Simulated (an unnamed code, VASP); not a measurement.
**ZrS2: VASP beside the unnamed code**

POSCAR

```
ZrS2
1.0
    3.6910035152      0.0000000000      0.0000000000
   -1.8455017576      3.1965028097      0.0000000000
    0.0000000000      0.0000000000      6.2792050557
Zr S
1 2
Direct
    0.0000000000      0.0000000000      0.0000000000
    0.6666666667      0.3333333333      0.7688109840
    0.3333333333      0.6666666667      0.2311890160
```

File INCAR.step1:

```
SYSTEM = ZrS2
PREC = Accurate ; ENCUT = 500
ISMEAR = 0 ; SIGMA = 0.02
LREAL = .FALSE. ; LASPH = .TRUE.
NELM = 120 ; GGA = PE
ALGO = Normal ; EDIFF = 1E-5
LWAVE = .TRUE. ; LCHARG = .FALSE.
GGA_COMPAT = .FALSE. ; IBRION = 2
EDIFFG = -0.01 ; NELMIN = 4
NSW = 100 ; KPAR = 4
```

The input INCAR.step2:

```
SYSTEM = ZrS2
PREC = Accurate ; ENCUT = 500
EDIFF = 1E-7 ; ISMEAR = 0
SIGMA = 0.02 ; LREAL = .FALSE.
LASPH = .TRUE. ; NELM = 120
ALGO = Normal ; ISIF = 2
LWAVE = .FALSE. ; LCHARG = .FALSE.
METAGGA = R2SCAN ; LMIXTAU = .TRUE.
IBRION = 2 ; NSW = 60
EDIFFG = -0.008 ; ISTART = 1
GGA_COMPAT = .FALSE. ; NELMIN = 4
KPAR = 4
```

File KPOINTS:

```
regular mesh
0
G
  12 12 6
  0 0 0
```

Input for the unnamed code:

```yaml
crystal:
  lattice:
    - [3.6910035152, 0.0, 0.0]
    - [-1.8455017576, 3.1965028097, 0.0]
    - [0.0, 0.0, 6.2792050557]
  atoms:
    - { symbol: Zr, position: [0.0, 0.0, 0.0] }
    - { symbol: S, position: [0.6666666667, 0.3333333333, 0.768810984] }
    - { symbol: S, position: [0.3333333333, 0.6666666667, 0.231189016] }
basis:
  ecutwfc: 500
kpoints:
  mp_grid: { grid: [12, 12, 6] }
hamiltonian:
  xc: r2scan
scf:
  occupations: { method: gaussian, width: 0.02 }
output:
  forces: true
  stress: true
  eigenvalues: true
relax:
  adjacent_minimum: "off"
  f_tol: 0.008
  max_steps: 40
```

Change from the starting cell: strain along c alone, the other axes held, atoms relaxed: +3.0 %.

Alike in both runs: task relaxation of the atoms; functional r2SCAN; k mesh 12 × 12 × 6; occupations gaussian, width 0.02 eV; no spin polarisation.

```csv
,VASP,unnamed code
version,VASP 6.6.1,unnamed code
potentials or method,"VASP PAW PBE potentials, release 64 (Zr_sv, S)","scalar-relativistic, plane waves, PAW"
plane-wave cutoff (eV),500,500
valence electrons in the cell,24,24
```

|  | VASP | unnamed code | unnamed code less VASP |
| --- | --- | --- | --- |
| gap on the k mesh at the Fermi level, each at its own relaxed structure (eV) | 1.46 | 1.46 | -0.001 |

VASP's potentials were made for PBE, not for r2SCAN. The unnamed code's warnings: stress scf threshold loose.

Cost of the runs:

|  | VASP | unnamed code |
| --- | --- | --- |
| wall time | not given | 54 s |
| run on | 4 cores (one MPI rank each) | 1 thread |
| processor | Intel Xeon Platinum 8259CL (Skylake/Cascade Lake) | Arm Neoverse V1 |
| launch command | `mpirun -np 4 vasp_std > vasp.out` | `dft run input.yaml --threads 1 --pin off --max-ram 2560MiB --backend cpu --events-out ev --progress --plain --runs-dir out` |

Each run was timed once on a host shared with other jobs, which can slow it. The unnamed code's time covers its whole relaxation, of 3 steps. The unnamed code was a development build. These times show the scale of the cost.
